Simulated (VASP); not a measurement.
**TiCl2: single point with PBE**

TiCl2, a sheet with vacuum:

```xyz
3
Lattice="3.2774 0.0000 0.0000 -1.6387 2.8383 0.0000 0.0000 0.0000 29.7378" Properties=species:S:1:pos:R:3 pbc="T T T"
Ti    0.0000    0.0000    8.5000
Cl    1.6387    0.9461    6.9175
Cl    1.6387    0.9461   10.0825
```

```yaml
Program: VASP 6.6.1
Task: single point
Functional: PBE
Potentials_or_basis: VASP PAW PBE potentials, release 64 (Ti_sv, Cl)
Cutoff: 400 eV
k_mesh: 9 × 9 × 1
Occupations: fermi-dirac, width 0.05 eV
Spin: non-collinear spin, zero start, spin-orbit coupling
Starting_moments: "[[0.0, 0.0, 0.0], [0.0, 0.0, 0.0], [0.0, 0.0, 0.0]] μB"
Dipole_correction: yes
Further_INCAR_settings: ALGO = Normal; EDIFF = 1e-06; NBANDS = 39; NELMDL = -8
```

| Property | Result |
| --- | --- |
| Largest force | 0.025 eV/Å |
| Net moment | 0.00 μB per cell |
| Valence electrons inside the program's atomic spheres | Ti 10.20; Cl 5.13 |

Forces on the atoms (eV/Å):
```
Ti   0.000  0.000  0.000
Cl   0.000  0.000 -0.025
Cl   0.000  0.000  0.025
```

Moments on the atoms (μB; x, y, z):
```
Ti  0.00 0.00 0.00
Cl  0.00 0.00 0.00
Cl  0.00 0.00 0.00
```

It took 13 min on 1 thread of Oxide Virtual Turin-like Processor, on a shared host, peak memory 0.81 GiB.
